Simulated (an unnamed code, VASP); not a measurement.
# SiBr5: VASP beside the unnamed code

Contents of INCAR:

```
SYSTEM = SiBr5
  ALGO = Normal
  EDIFF = 1E-7
  ENCUT = 520
  GGA = PE
  ISIF = 2
  ISMEAR = 0
  LASPH = .True.
  LCHARG = .False.
  LREAL = .False.
  LWAVE = .False.
  NBANDS = 28
  NELM = 100
  PREC = Accurate
  SIGMA = 0.1
```

The input KPOINTS:

```
k-points
0
Gamma
  3 3 4
  0 0 0
```

The input POSCAR:

```
SiBr5
1.0
    6.8747874800      0.0000000000      0.0000000000
   -3.4373937400      5.9537406000      0.0000000000
    0.0000000000      0.0000000000      6.0827250300
Si Br
1 5
Direct
    0.0000000000      0.0000000000      0.5000000000
    0.0000000000      0.6075096100      0.0000000000
    0.6075096100      0.0000000000      0.0000000000
    0.3924903900      0.3924903900      0.0000000000
    0.6666666700      0.3333333300      0.5000000000
    0.3333333300      0.6666666700      0.5000000000
```

Input for the unnamed code:

```yaml
crystal:
  lattice:
    - [6.87478748, 0.0, 0.0]
    - [-3.43739374, 5.9537406, 0.0]
    - [0.0, 0.0, 6.08272503]
  atoms:
    - { symbol: Si, position: [0.0, 0.0, 0.5] }
    - { symbol: Br, position: [0.0, 0.60750961, 0.0] }
    - { symbol: Br, position: [0.60750961, 0.0, 0.0] }
    - { symbol: Br, position: [0.39249039, 0.39249039, 0.0] }
    - { symbol: Br, position: [0.66666667, 0.33333333, 0.5] }
    - { symbol: Br, position: [0.33333333, 0.66666667, 0.5] }
basis:
  ecutwfc: 420
kpoints:
  mp_grid: { grid: [3, 3, 4] }
hamiltonian:
  xc: pbe
scf:
  occupations: { method: gaussian, width: 0.1 }
  lower_state_search: "off"
output:
  forces: true
  stress: true
  eigenvalues: true
```

Change from the starting cell: species swapped into the CaMg5 type (P-62m, No. 189).

Alike in both runs: task single point; functional PBE; k mesh 3 × 3 × 4; occupations gaussian, width 0.1 eV; no spin polarisation.

|  | VASP | unnamed code |
| --- | --- | --- |
| version | VASP 6.6.1 | unnamed code |
| potentials or method | VASP PAW PBE potentials, release 64 (Si, Br) | scalar-relativistic, plane waves, PAW |
| plane-wave cutoff (eV) | 520 | 420 |
| valence electrons in the cell | 39 | 39 |

```csv
,VASP,unnamed code,unnamed code less VASP
gap on the k mesh at the Fermi level (eV),none,none,-
pressure (GPa),-4.2,-4.2,0.00
"traceless stress, the component that is largest in VASP (GPa)",0.80,0.80,0.000
rms of the force components (eV/Å),0.066,0.066,0.0000
```

Atom by atom the forces differ by 0.000 eV/Å (rms over components). A gap of «none» marks a metal or a gap that the smearing closes. With one functional, cell and mesh, what is left measures potentials, basis and numerics.

How long it took:

|  | VASP | unnamed code |
| --- | --- | --- |
| wall time | not given | 11 s |
| run on | 1 core | 1 thread |
| processor | Intel Xeon 6975P-C (Granite Rapids) | Intel Xeon at 2.5 GHz (Skylake/Cascade Lake) |
| launch command | `mpirun -np 1 vasp_std > vasp.out` | `dft run input.yaml --threads 1 --pin off --max-ram 2560MiB --backend cpu --events-out ev --progress --plain --runs-dir out` |

Each run was timed once on a host shared with other jobs, which can slow it. A time includes anything else that the run computed. The unnamed code was a development build.
